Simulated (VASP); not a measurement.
# ScBSb3 (P2) in VASP: single point with PBE

Aim: the single point of ScBSb3 with PBE.

Program: VASP 6.6.1. These are calculated values, not measurements. Logs are shortened: lines on timing, memory, paths and dates and some standing lists are left out, and cuts for length are marked.

## (1) The cell of the first run

Symmetry: P2, No. 3, monoclinic system. Conventional cell: a = 3.506 Å, b = 6.561 Å, c = 5.598 Å, α = 90.00°, β = 90.68°, γ = 90.00°. Within 3.8 Å of Sc (site symmetry 2) lie 2 B at 2.80 Å and 10 Sb at 3.05 to 3.74 Å and 2 Sc at 3.51 Å. B (site symmetry 2) has 4 Sb at 2.32 to 2.34 Å and 2 Sc at 2.80 Å within 3.1 Å. Sb (site symmetry 2) has 6 Sb at 2.91 to 3.89 Å and 2 Sc at 3.05 Å and 4 B at 4.03 to 4.06 Å within 4.1 Å. Within 3.1 Å of Sb (site symmetry 2) lie 2 B at 2.32 Å and 1 Sb at 3.07 Å. Sb (site symmetry 2) has 2 B at 2.34 Å and 3 Sb at 2.91 to 3.07 Å within 3.1 Å.

The cell was generated, and may not be a known phase.

## (2) Single point, PBE

INCAR reads:

```
ALGO     = Normal         # electronic algorithm
EDIFF    = 1E-6           # SCF threshold, eV
ENCUT    = 500            # plane-wave cutoff, eV
GGA      = PE             # functional
GGA_COMPAT= False        
ISIF     = 2              # what is computed and relaxed
ISMEAR   = 0              # smearing method
LASPH    = True           # aspherical terms in the spheres
LCHARG   = True           # write CHGCAR
LELF     = True           # ELF
LREAL    = False          # projectors in reciprocal space
LVHAR    = True         
LWAVE    = False          # write WAVECAR
NBANDS   = 22             # bands
NELM     = 120            # most SCF steps
PREC     = Accurate       # precision mode
SIGMA    = 0.2            # smearing width, eV
```

KPOINTS reads:

```
k-points
0
Gamma
  5 3 3
```

POSCAR reads:

```
ScBSb3
1.0
    3.4815625963      0.0000000000      0.4122279983
    0.0000000000      6.5613204469      0.0000000000
   -0.7238703147      0.0000000000      5.5507928469
Sc B Sb
1 1 3
Direct
    0.0000000000      0.1377518392      0.0000000000
    0.0000000000      0.1118433375      0.5000000000
    0.5000000000      0.7566478921      0.0000000000
    0.5000000000      0.3440302577      0.5000000000
    0.5000000000      0.8756626135      0.5000000000
```

Potentials or basis: VASP PAW PBE potentials, release 64 (Sc_sv, B, Sb).

On the command line:

```sh
> cat potpaw_PBE.64/Sc_sv/POTCAR potpaw_PBE.64/B/POTCAR potpaw_PBE.64/Sb/POTCAR > POTCAR
> mpirun -np 1 vasp_std > vasp.out
```

OUTCAR:

```text
EDIFF = 1E-6
   ENCUT = 500
   GGA = PE
   ISIF = 2
   ISMEAR = 0
   LASPH = True
   LREAL = False
   NELM = 120
   PREC = Accurate

 ion  position               nearest neighbor table
   1  0.000  0.138  0.000-   3 3.05   3 3.05   4 3.55   4 3.55   4 3.59   4 3.59
   2  0.000  0.112  0.500-   4 2.32   4 2.32   5 2.34   5 2.34
   3  0.500  0.757  0.000-   5 2.91   5 2.91   1 3.05   1 3.05
   4  0.500  0.344  0.500-   2 2.32   2 2.32   5 3.07   5 3.49   1 3.55   1 3.55   1 3.59   1 3.59

   5  0.500  0.876  0.500-   2 2.34   2 2.34   3 2.91   3 2.91   4 3.07   4 3.49

  LATTYP: Found a simple monoclinic cell.
 ALAT       =     3.5058822049
 B/A-ratio  =     1.8715176562
 C/A-ratio  =     1.5966860664
 COS(beta)  =    -0.0118219199

  Lattice vectors:

 A1 = (   3.4815625963,   0.0000000000,   0.4122279983)
 A2 = (   0.0000000000,   6.5613204469,   0.0000000000)
 A3 = (  -0.7238703147,   0.0000000000,   5.5507928469)

Analysis of symmetry for initial positions (statically):
=====================================================================
 Subroutine PRICEL returns:
 Original cell was already a primitive cell.

 Routine SETGRP: Setting up the symmetry group for a
 simple monoclinic supercell.

 Subroutine GETGRP returns: Found  2 space group operations
 (whereof  2 operations were pure point group operations)
 out of a pool of  4 trial point group operations.

The static configuration has the point symmetry C_2 .

Analysis of symmetry for dynamics (positions and initial velocities):
=====================================================================
 Subroutine PRICEL returns:
 Original cell was already a primitive cell.

 Routine SETGRP: Setting up the symmetry group for a
 simple monoclinic supercell.

 Subroutine GETGRP returns: Found  2 space group operations
 (whereof  2 operations were pure point group operations)
 out of a pool of  4 trial point group operations.

The dynamic configuration has the point symmetry C_2 .

 Subroutine INISYM returns: Found  2 space group operations
 (whereof  2 operations are pure point group operations),
 and found     1 'primitive' translations

----------------------------------------------------------------------------------------

                                     Primitive cell

  volume of cell :     128.7583

  direct lattice vectors                    reciprocal lattice vectors
     3.481562596  0.000000000  0.412227998     0.282859777  0.000000000  0.036887306
     0.000000000  6.561320447  0.000000000     0.000000000  0.152408346  0.000000000
    -0.723870315  0.000000000  5.550792847    -0.021006498  0.000000000  0.177415019

  length of vectors
     3.505882205  6.561320447  5.597793267     0.285254845  0.152408346  0.178654309

  position of ions in fractional coordinates (direct lattice)
     0.000000000  0.137751839  0.000000000
     0.000000000  0.111843337  0.500000000
     0.500000000  0.756647892  0.000000000
     0.500000000  0.344030258  0.500000000
     0.500000000  0.875662613  0.500000000

  ion indices of the primitive-cell ions
   primitive index   ion index
                 1           1
                 2           2
                 3           3
                 4           4
                 5           5

----------------------------------------------------------------------------------------

 KPOINTS: k-points

Automatic generation of k-mesh.
 Grid dimensions read from file:
 generate k-points for:    5    3    3

 Generating k-lattice:

  Cartesian coordinates                     Fractional coordinates (reciprocal lattice)
     0.056571955  0.000000000  0.007377461     0.200000000  0.000000000  0.000000000
     0.000000000  0.050802782  0.000000000     0.000000000  0.333333333  0.000000000
    -0.007002166  0.000000000  0.059138340     0.000000000  0.000000000  0.333333333

  Length of vectors
     0.057050969  0.050802782  0.059551436

  Shift w.r.t. Gamma in fractional coordinates (k-lattice)
     0.000000000  0.000000000  0.000000000

 Subroutine IBZKPT returns following result:
 ===========================================

 Found     16 irreducible k-points:

 Following reciprocal coordinates:
            Coordinates               Weight
  0.000000  0.000000  0.000000      1.000000
  0.200000  0.000000 -0.000000      2.000000
  0.400000  0.000000 -0.000000      2.000000
  0.000000  0.333333  0.000000      2.000000
  0.200000  0.333333 -0.000000      4.000000
  0.400000  0.333333 -0.000000      4.000000
[... 8 lines left out ...]
 -0.400000  0.333333  0.333333      4.000000
 -0.200000  0.333333  0.333333      4.000000
   k-points           NKPTS =     16   k-points in BZ     NKDIM =     16   number of bands    NBANDS=     22
   number of dos      NEDOS =    301   number of ions     NIONS =      5
   total plane-waves  NPLWV =  56448
   dimension x,y,z NGX =    28 NGY =   48 NGZ =   42
   dimension x,y,z NGXF=    56 NGYF=   96 NGZF=   84
   ions per type =               1   1   3
   NGX,Y,Z   is equivalent  to a cutoff of  13.28, 12.16, 12.47 a.u.
   NGXF,Y,Z  is equivalent  to a cutoff of  26.55, 24.32, 24.95 a.u.
 SYSTEM =  unknown system
   PREC   = accura    normal or accurate (medium, high low for compatibility)
   ISTART =      0    job   : 0-new  1-cont  2-samecut
   ICHARG =      2    charge: 1-file 2-atom 10-const
   ISPIN  =      1    spin polarized calculation?
   LNONCOLLINEAR =      F non collinear calculations
   LSORBIT =      F    spin-orbit coupling
   LASPH  =      T    aspherical Exc in radial PAW
   ENCUT  =  500.0 eV  36.75 Ry    6.06 a.u.   6.39 11.96 10.21*2*pi/ulx,y,z
   NELM   =    120;   NELMIN=  2; NELMDL= -5     # of ELM steps
   EDIFF  = 0.1E-05   stopping-criterion for ELM
   LREAL  =      F    real-space projection
   EDIFFG = 0.1E-04   stopping-criterion for IOM
   NSW    =      0    number of steps for IOM
   IBRION =     -1    ionic relax: 0-MD 1-quasi-New 2-CG
   NFREE  =      0    steps in history (QN), initial steepest desc. (CG)
   ISIF   =      2    stress and relaxation
   ISYM   =      2    0-nonsym 1-usesym 2-fastsym
   POTIM  = 0.5000    time-step for ionic-motion
   TEBEG  =    0.0;   TEEND  =   0.0 temperature during run
   PSTRESS=    0.0 pullay stress
   NELECT =      29.0000    total number of electrons
   NUPDOWN=      -1.0000    fix difference up-down
   EMIN   =  10.00;   EMAX   =-10.00  energy-range for DOS
   EFERMI =   0.00;   METHOD = LEGACY
   ISMEAR =     0;   SIGMA  =   0.20  broadening in eV -4-tet -1-fermi 0-gaus
   EFERMI_NEDOS =   21; number of points for ismear=-14 and -15
   IALGO  =     38    algorithm
   IMIX   =      4    mixing-type and parameters
     AMIX     =   0.40;   BMIX     =  1.00
     AMIX_MAG =   1.60;   BMIX_MAG =  1.00
  volume/ion in A,a.u.               =      25.75       173.78
  Fermi-wavevector in a.u.,A,eV,Ry     =   0.996053  1.882267 13.498635  0.992122
  Thomas-Fermi vector in A             =   2.128115
   LORBIT       =      0    0 simple, 1 ext, 2 COOP (PROOUT), +10 PAW based schemes
   GGA     = PE    functional components
   LHFCALC =     F    Hartree Fock is set to
   AEXX    =    0.0000 exact exchange contribution
   IVDW    =     0    specifies the selected vdW correction
   LEPSILON=     F    determine dielectric tensor
   LRPA    =     F    only Hartree local field effects (RPA)
 non-spin polarized calculation
 Gauss-broadening in eV      SIGMA  =   0.20
  energy-cutoff  :      500.00
  volume of cell :      128.76
 maximum number of plane-waves:      3284
 NGX is ok and might be reduce to    28

 number of electron      29.0000004 magnetization

 Free energy of the ion-electron system (eV)
  ---------------------------------------------------
  ext. energy  EPLUGINS =         0.00000000
  ---------------------------------------------------
  free energy    TOTEN  =       -23.90892533 eV

  energy without entropy =      -23.83723513  energy(sigma->0) =      -23.87308023

 E-fermi :   6.0963     XC(G=0):  -9.4586

 val. band max:        6.0405955635   @ k =   0.2000   0.0000  -0.0000
 cond. band min:       6.1001758019   @ k =  -0.2000   0.0000   0.3333
 fundamental gap:      0.0595802384
 Fermi energy:         6.0962879431

 k-point     1 :       0.0000    0.0000    0.0000
  band No.  band energies     occupation
      1     -44.2442      2.00000
      2     -22.9512      2.00000
      3     -22.8117      2.00000
      4     -22.7484      2.00000
      5      -6.7439      2.00000
      6      -4.2293      2.00000
[... 14 lines left out ...]
     21       8.7845      0.00000
     22       8.8182      0.00000

 k-point     2 :       0.2000    0.0000   -0.0000
  band No.  band energies     occupation
      1     -44.2416      2.00000
      2     -22.9471      2.00000
      3     -22.8082      2.00000
      4     -22.7832      2.00000
      5      -6.3226      2.00000
      6      -3.8308      2.00000
[... 14 lines left out ...]
     21       8.3875      0.00000
     22       8.7640      0.00000

 k-point     3 :       0.4000    0.0000   -0.0000
  band No.  band energies     occupation
      1     -44.2373      2.00000
      2     -22.9406      2.00000
      3     -22.8392      2.00000
      4     -22.8024      2.00000
      5      -5.2615      2.00000
      6      -2.8690      2.00000
[... 14 lines left out ...]
     21       8.5014      0.00000
     22       8.8211      0.00000
[... 276 lines left out ...]
 k-point    15 :      -0.4000    0.3333    0.3333
  band No.  band energies     occupation
      1     -44.2373      2.00000
      2     -22.9406      2.00000
      3     -22.8391      2.00000
      4     -22.8028      2.00000
      5      -4.8985      2.00000
      6      -3.1598      2.00000
[... 14 lines left out ...]
     21       8.6649      0.00000
     22       9.0284      0.00000

 k-point    16 :      -0.2000    0.3333    0.3333
  band No.  band energies     occupation
      1     -44.2416      2.00000
      2     -22.9471      2.00000
      3     -22.8087      2.00000
      4     -22.7831      2.00000
      5      -5.9812      2.00000
      6      -4.0976      2.00000
[... 14 lines left out ...]
     21       9.1880      0.00000
     22       9.5517      0.00000

------------------------ aborting loop because EDIFF is reached ----------------------------------------

  FORCE on cell =-STRESS in cart. coord.  units (eV):
  Direction    XX          YY          ZZ          XY          YZ          ZX
  --------------------------------------------------------------------------------------
  -------------------------------------------------------------------------------------
  Total        0.0588490      0.2702966      0.0161593      0.0000000      0.0000000      0.0149139
  in kB        0.7322759      3.3633807      0.2010747      0.0000000      0.0000000      0.1855783
  external PRESSURE =       1.4322438 kB  Pullay stress =       0.0000000 kB

 VOLUME and BASIS-vectors are now :
 -----------------------------------------------------------------------------
  energy-cutoff  :      500.00
  volume of cell :      128.76
      direct lattice vectors                 reciprocal lattice vectors
     3.481562596  0.000000000  0.412227998     0.282859777  0.000000000  0.036887306
     0.000000000  6.561320447  0.000000000     0.000000000  0.152408346  0.000000000
    -0.723870315  0.000000000  5.550792847    -0.021006498  0.000000000  0.177415019

 POSITION                                       TOTAL-FORCE (eV/Angst)
 -----------------------------------------------------------------------------------
      0.00000      0.90383      0.00000         0.000000     -0.041292      0.000000
     -0.36194      0.73384      2.77540         0.000000     -0.011434      0.000000
      1.74078      4.96461      0.20611         0.000000      0.018251      0.000000
      1.37885      2.25729      2.98151         0.000000      0.087946      0.000000
      1.37885      5.74550      2.98151        -0.000000     -0.053471      0.000000
 -----------------------------------------------------------------------------------
    total drift:                               -0.000000     -0.000105      0.000001

  FREE ENERGIE OF THE ION-ELECTRON SYSTEM (eV)
  ---------------------------------------------------
  free  energy   TOTEN  =       -23.9089253348 eV

  energy  without entropy=      -23.8372351311  energy(sigma->0) =      -23.87308023
```

Wall time 55 s (1 thread of Intel Xeon (Emerald Rapids), shared host); peak memory 0.24 GiB.

Results:

* Free energy: -23.9089 eV
* Pressure: 0.1 GPa
* Largest force: 0.088 eV/Å
* Band gap on the k mesh: zero (an odd number of electrons rules out a gap without spin polarisation)

Forces in eV/Å, atoms in the order of the input:
```
Sc   0.000 -0.041  0.000
B    0.000 -0.011  0.000
Sb   0.000  0.018  0.000
Sb   0.000  0.088  0.000
Sb   0.000 -0.053  0.000
```

Caveat: the k points lie up to 0.37 Å⁻¹ apart, too coarse for converged energies and pressures of a metal; spin-orbit coupling is left out, which moves the levels of the heavy elements; an odd number of electrons without spin polarisation forces a metal; a magnetic or distorted state may lie lower.

The gap in the log of VASP goes by the Fermi energy; the results here count the filled bands.